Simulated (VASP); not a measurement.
A run of VASP 6.6.1 is set up as follows.

INCAR

```
PREC = Accurate ; ENCUT = 600
EDIFF = 1E-7 ; ISMEAR = 0
SIGMA = 0.1 ; LREAL = False
LASPH = True ; NELM = 100
ALGO = Normal ; ISIF = 3
LWAVE = False ; LCHARG = False
GGA = PE ; IBRION = 2
NSW = 100 ; EDIFFG = -0.01
```

KPOINTS

```
regular mesh
0
Gamma
  10 10 10
```

POSCAR

```
Ta4H3
1.0
   -2.2755075368      2.2755075368      3.8201095504
    2.2755075368     -2.2755075368      3.8201095504
    2.2755075368      2.2755075368     -3.8201095504
Ta H
4 3
Direct
    0.2377636726      0.2377636726      0.0000000000
    0.5000000000      0.0000000000      0.5000000000
    0.0000000000      0.5000000000      0.5000000000
    0.7622363274      0.7622363274      0.0000000000
    0.7500000000      0.2500000000      0.5000000000
    0.2500000000      0.7500000000      0.5000000000
    0.5000000000      0.5000000000      0.0000000000
```

Potentials or basis: VASP PAW PBE potentials, release 64 (Ta_pv, H).

Launch:

```bash
$ cat potpaw_PBE.64/Ta_pv/POTCAR potpaw_PBE.64/H/POTCAR > POTCAR
$ mpirun -np 1 vasp_std > vasp.out
```

(1) What does it give for the space group after relaxing (to 0.1 Å)?

(2) Estimate the relaxed cell.

(3) Estimate the band gap on the k mesh.

## Answers

(1) I4/mmm (No. 139).

(2) a = 4.987 Å, b = 4.987 Å, c = 4.987 Å, α = 125.57°, β = 125.57°, γ = 80.59°.

(3) zero (an odd number of electrons rules out a gap without spin polarisation).

Caveat: spin-orbit coupling is left out, which moves the levels of the heavy elements; an odd number of electrons without spin polarisation forces a metal; a magnetic or distorted state may lie lower.

The PBE cell relaxation behind this (7 atoms in its input) needed 17 min of wall time on one MPI rank of Intel Xeon 8259CL. The host was shared with other jobs, which can slow a run.
